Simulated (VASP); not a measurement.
Here is a VASP 6.6.1 calculation.

File INCAR:

```
PREC = Accurate ; ENCUT = 520
EDIFF = 1E-6 ; ISMEAR = 0
SIGMA = 0.15 ; LREAL = Auto
LASPH = T ; NELM = 100
ALGO = Normal ; ISIF = 2
LWAVE = F ; LCHARG = F
GGA = PE ; NBANDS = 72
```

The input KPOINTS:

```
Automatic mesh
0
Gamma
  3 3 3
```

File POSCAR:

```
TiAl30
1.0
    8.1000000000      0.0000000000      0.0000000000
    0.0000000000      8.1000000000      0.0000000000
    0.0000000000      0.0000000000      8.1000000000
Ti Al
1 30
Direct
    0.5201403704     -0.0189232099     -0.0002961728
    0.7478904938      0.2482223457     -0.0000662963
    0.7515335802     -0.0015604938      0.2594206173
   -0.0178800000     -0.0059930864     -0.0000737037
    0.2519271605      0.2472917284     -0.0000464198
    0.5052770370      0.5165890123     -0.0000843210
    0.2541767901     -0.0013165432      0.2437580247
    0.5009483951      0.2453312346      0.2437218519
    0.7508200000      0.5016855556      0.2473466667
    0.4958130864      0.0034611111      0.4999114815
    0.7466114815      0.2554037037      0.4998634568
    0.7515230864     -0.0014883951      0.7403497531
   -0.0030540741      0.5027877778     -0.0000274074
    0.2525108642      0.7525159259     -0.0000704938
    0.0017422222      0.2502112346      0.2494529630
    0.2496725926      0.4982919753      0.2486749383
    0.5021092593      0.7487638272      0.2583756790
    0.0030629630      0.0034612346      0.4998427160
    0.2511639506      0.2487993827      0.5000072840
    0.4954853086      0.4974530864      0.4998369136
    0.7526508642      0.7468513580      0.4998895062
    0.2542155556     -0.0013581481      0.7561113580
    0.5009888889      0.2453256790      0.7561322222
    0.7508287654      0.5016595062      0.7525235802
   -0.0020613580      0.7484492593      0.2472111111
    0.0017225926      0.4982788889      0.5000151852
    0.2451534568      0.7525380247      0.4998670370
    0.0017497531      0.2501945679      0.7505419753
    0.2496519753      0.4982753086      0.7513127160
    0.5020277778      0.7487313580      0.7413916049
   -0.0020587654      0.7484458025      0.7526748148
```

Potentials or basis: VASP PAW PBE potentials, release 64 (Ti_sv, Al).

Launch:

```sh
$ cat potpaw_PBE.64/Ti_sv/POTCAR potpaw_PBE.64/Al/POTCAR > POTCAR
$ mpirun -np 1 vasp_std > vasp.out
```

**Question.** What does it give for the pressure?

**Answer.** -1.4 GPa.

**Question.** Estimate the band gap on the k mesh.

**Answer.** Zero (bands 51 and 52 overlap by 0.19 eV).

Stress tensor (GPa, compression positive):
```
-1.64 -0.34  0.00
-0.34 -1.60  0.00
 0.00  0.00 -1.01
```

The PBE single point behind this (31 atoms in its input) took 16 min on one MPI rank of Intel Xeon 8481C. The host was shared with other jobs.
